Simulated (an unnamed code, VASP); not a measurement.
## WS: VASP beside the unnamed code

INCAR

```
PREC = Accurate ; ENCUT = 520
EDIFF = 1E-7 ; ISMEAR = 0
SIGMA = 0.1 ; LREAL = F
LASPH = T ; NELM = 150
ALGO = Normal ; ISIF = 2
LWAVE = F ; LCHARG = F
ISPIN = 2 ; MAGMOM = 1 -1 0 0
LORBIT = 11 ; LMAXMIX = 4
GGA = PE ; NBANDS = 32
```

The input KPOINTS:

```
regular mesh
0
Gamma
  12 12 8
```

Contents of POSCAR:

```
WS
1.0
    3.1510673563      0.0000000000      0.0000000000
   -1.5755336781      2.7289043796      0.0000000000
    0.0000000000      0.0000000000      6.7594819029
W S
2 2
Direct
    0.0000000000      0.0000000000      0.0000000000
    0.0000000000      0.0000000000      0.5000000000
    0.3333333333      0.6666666667      0.2500000000
    0.6666666667      0.3333333333      0.7500000000
```

Input for the unnamed code:

```yaml
crystal:
  lattice:
    - [3.1510673563, 0.0, 0.0]
    - [-1.5755336781, 2.7289043796, 0.0]
    - [0.0, 0.0, 6.7594819029]
  atoms:
    - { symbol: W, position: [0.0, 0.0, 0.0], spin: 1.0 }
    - { symbol: W, position: [0.0, 0.0, 0.5], spin: -1.0 }
    - { symbol: S, position: [0.3333333333, 0.6666666667, 0.25] }
    - { symbol: S, position: [0.6666666667, 0.3333333333, 0.75] }
basis:
  ecutwfc: 420
kpoints:
  mp_grid: { grid: [12, 12, 8] }
hamiltonian:
  xc: pbe
scf:
  occupations: { method: gaussian, width: 0.1 }
  lower_state_search: "off"
output:
  forces: true
  stress: true
  eigenvalues: true
  populations: true
magnetization:
  spin_polarized: true
```

Alike in both runs: task single point; functional PBE; k mesh 12 × 12 × 8; occupations gaussian, width 0.1 eV; collinear spin.

|  | VASP | unnamed code |
| --- | --- | --- |
| version | VASP 6.6.1 | unnamed code |
| potentials or method | VASP PAW PBE potentials, release 64 (W_sv, S) | scalar-relativistic, plane waves, PAW |
| plane-wave cutoff (eV) | 520 | 420 |
| valence electrons in the cell | 40 | 40 |

|  | VASP | unnamed code | unnamed code less VASP |
| --- | --- | --- | --- |
| gap on the k mesh at the Fermi level (eV) | none | none | - |
| pressure (GPa) | 0.3 | 0.0 | -0.29 |
| traceless stress, the component that is largest in VASP (GPa) | 0.17 | 0.01 | -0.160 |
| net moment per atom (μB) | 0.00 | 0.00 | 0.000 |

A gap of «none» marks a metal or a gap that the smearing closes. The unnamed code's warnings: seeded moment not kept.

Spin-orbit coupling is off throughout.

How long it took:

|  | VASP | unnamed code |
| --- | --- | --- |
| wall time | not given | 24 s |
| run on | 1 core | 1 thread |
| processor | Intel Xeon 8259CL | Intel Xeon 6975P-C (Granite Rapids) |
| launch command | `mpirun -np 1 vasp_std > vasp.out` | `dft run input.yaml --threads 1 --pin off --max-ram 2560MiB --backend cpu --events-out ev --progress --plain --runs-dir out` |

Each time is that of a single run on a host shared with other jobs, which can slow it. A time includes anything else that the run computed. The unnamed code was a development build.
